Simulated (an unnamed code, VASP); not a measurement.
## Two plane-wave programs on Lu3Pt2

Contents of INCAR:

```
SYSTEM = Lu3Pt2
PREC = Accurate
ENCUT = 600
EDIFF = 1E-6
ISMEAR = 0
SIGMA = 0.1
LREAL = .False.
LASPH = .True.
NELM = 100
ALGO = Normal
ISIF = 3
LWAVE = .False.
LCHARG = .False.
GGA = PE
IBRION = 2
NSW = 90
EDIFFG = -0.04
```

KPOINTS

```
Automatic mesh
0
Gamma
  3 3 3
  0 0 0
```

File POSCAR:

```
Lu3Pt2
1.0
    3.6759721500      2.1223235100      2.9285574100
   -3.6759721500      2.1223235100      2.9285574100
    0.0000000000     -4.2446470200      2.9285574100
Lu Pt
3 2
Direct
    0.0000000000      0.5000000000      0.0000000000
    0.0000000000      0.0000000000      0.5000000000
    0.5000000000      0.0000000000      0.0000000000
    0.8187567600      0.8187567600      0.8187567600
    0.1812432400      0.1812432400      0.1812432400
```

Input for the unnamed code:

```yaml
crystal:
  lattice:
    - [3.67597215, 2.12232351, 2.92855741]
    - [-3.67597215, 2.12232351, 2.92855741]
    - [0.0, -4.24464702, 2.92855741]
  atoms:
    - { symbol: Lu, position: [0.0, 0.5, 0.0] }
    - { symbol: Lu, position: [0.0, 0.0, 0.5] }
    - { symbol: Lu, position: [0.5, 0.0, 0.0] }
    - { symbol: Pt, position: [0.81875676, 0.81875676, 0.81875676] }
    - { symbol: Pt, position: [0.18124324, 0.18124324, 0.18124324] }
basis:
  ecutwfc: 420
kpoints:
  mp_grid: { grid: [3, 3, 3] }
hamiltonian:
  xc: pbe
scf:
  occupations: { method: gaussian, width: 0.1 }
  lower_state_search: "off"
output:
  forces: true
  stress: true
  eigenvalues: true
relax:
  adjacent_minimum: "off"
  f_tol: 0.04
  max_steps: 70
  cell: { stress_tol: 0.4 }
```

Change from the starting cell: species swapped into the Br2Cl3 type (R-3m, No. 166).

Alike in both runs: task relaxation of cell and atoms; functional PBE; k mesh 3 × 3 × 3; occupations gaussian, width 0.1 eV; no spin polarisation.

```csv
,VASP,unnamed code
version,VASP 6.6.1,unnamed code
potentials or method,"VASP PAW PBE potentials, release 64 (Lu, Pt)","scalar-relativistic, plane waves, PAW"
plane-wave cutoff (eV),600,420
valence electrons in the cell,95,111
```

The unnamed code gave:

| Property | Result |
| --- | --- |
| gap on the k mesh at the Fermi level, each at its own relaxed structure (eV) | none |
| relaxed volume (Å³/atom) | 27.01 |
| relaxed length of the cell vector where the two differ most in proportion (Å) | 5.742 |

Q: What did VASP give for the same quantities?

A: gap on the k mesh at the Fermi level, each at its own relaxed structure (eV): none; relaxed volume (Å³/atom): 26.98; relaxed length of the cell vector where the two differ most in proportion (Å): 5.743.

A gap of «none» marks a metal or a gap that the smearing closes. VASP's potentials hold 95 valence electrons a cell and the unnamed code's 111, so a difference there can come from the potentials and not from the codes.

The k mesh is coarse, so the values compare programs but aren't converged. Neither program's run includes spin-orbit coupling.

How long it took:

- unnamed code: 57 s of wall time on 1 thread of an Intel Xeon 6975P-C (Granite Rapids), started by `dft run input.yaml --threads 1 --pin off --max-ram 2560MiB --backend cpu --events-out ev --progress --plain --runs-dir out`.

Each time is that of a single run on a host shared with other jobs, which can slow it. The unnamed code's time covers its whole relaxation, of 19 steps. The unnamed code was a development build. These times show the scale of the cost.
